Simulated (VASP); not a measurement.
Here is a VASP 6.6.1 calculation.

File INCAR:

```
SYSTEM = BP
ALGO     = Normal         ! electronic algorithm
EDIFF    = 1E-7           ! SCF threshold, eV
EDIFFG   = -0.002         ! ionic threshold
ENCUT    = 450            ! plane-wave cutoff, eV
GGA      = PS             ! functional
GGA_COMPAT= .FALSE.      
IBRION   = 2              ! ionic algorithm
ISIF     = 2              ! what is computed and relaxed
ISMEAR   = 0              ! smearing method
LASPH    = .TRUE.         ! aspherical terms in the spheres
LCHARG   = .FALSE.        ! write CHGCAR
LREAL    = .FALSE.        ! projectors in reciprocal space
LWAVE    = .FALSE.        ! write WAVECAR
NELM     = 120            ! most SCF steps
NELMIN   = 4            
NSW      = 50             ! ionic steps
PREC     = Accurate       ! precision mode
SIGMA    = 0.01           ! smearing width, eV
```

Contents of KPOINTS:

```
k-points
0
G
  8 8 8
  0 0 0
```

File POSCAR:

```
BP
1.0
   -0.0113003514      2.2544201143      2.2544201143
    2.2544201143     -0.0113003514      2.2544201143
    2.2544201143      2.2544201143     -0.0113003514
B P
1 1
Direct
    0.0000000000      0.0000000000      0.0000000000
    0.7500000000      0.7500000000      0.7500000000
```

Potentials or basis: VASP PAW PBE potentials, release 64 (B, P).

Launch:

```bash
$ cat potpaw_PBE.64/B/POTCAR potpaw_PBE.64/P/POTCAR > POTCAR
$ mpirun -np 1 vasp_std > vasp.out
```

Task: Predict the band gap on the k mesh.

Result: 1.10 eV, indirect (least direct gap 3.29 eV).

Task: Estimate the energy gained by relaxing.

Result: 0.1 meV/atom.

Stress tensor (GPa, compression positive):
```
0.17 0.94 0.94
0.94 0.17 0.94
0.94 0.94 0.17
```

Caveat: the cell differs from its parent crystal (equal xy, yz and zx engineering shears of -0.5 %); the PAW data sets were made with another functional, which shifts forces and pressure a little. A k mesh can miss the band edges.

Run time: the PBEsol relaxation behind this (2 atoms in its input) took 6.8 s of wall time on one MPI rank of Intel Xeon 6975P-C (Granite Rapids). The host was shared with other jobs, which can slow a run.
